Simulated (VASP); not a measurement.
SiO2, 6 atoms in the cell. Symmetry: P4_2/mnm, No. 136, tetragonal system. Conventional cell: a = 4.186 Å, b = 4.186 Å, c = 2.668 Å, α = 90.00°, β = 90.00°, γ = 90.00°. Within 2.3 Å of Si (site symmetry mmm) lie 6 O at 1.76 to 1.81 Å. O (site symmetry m2m) has 3 Si at 1.76 to 1.81 Å and 1 O at 2.30 Å within 2.3 Å. 

* Program: VASP 6.6.1
* Task: relaxation of cell and atoms
* Functional: r2SCAN
* Potentials or basis: VASP PAW PBE potentials, release 64 (Si, O)
* Cutoff: 600 eV
* k mesh: 6 × 6 × 8
* Occupations: gaussian, width 0.02 eV
* Spin: no spin polarisation
* Dipole correction: no
* Further INCAR settings: ALGO = Normal; EDIFF = 1e-06; IBRION = 2; EDIFFG = -0.002; NSW = 100; ISIF = 3

Potentials or basis: VASP PAW PBE potentials, release 64 (Si, O).

Command:

```console
$ cat potpaw_PBE.64/Si/POTCAR potpaw_PBE.64/O/POTCAR > POTCAR
$ cp INCAR.step1 INCAR
$ mpirun -np 1 vasp_std > vasp.out
$ cp INCAR.step2 INCAR
$ mpirun -np 1 vasp_std > vasp.out
```

Hardware: 1 thread of AMD EPYC 7R43 64-Core Processor (Zen 3) (shared host).

Estimate the wall time of this run.

Run time: 20 min on 1 thread of AMD EPYC 7R43 64-Core Processor (Zen 3), on a shared host, peak memory 0.17 GiB. Counts: k points 50, ion steps 8.
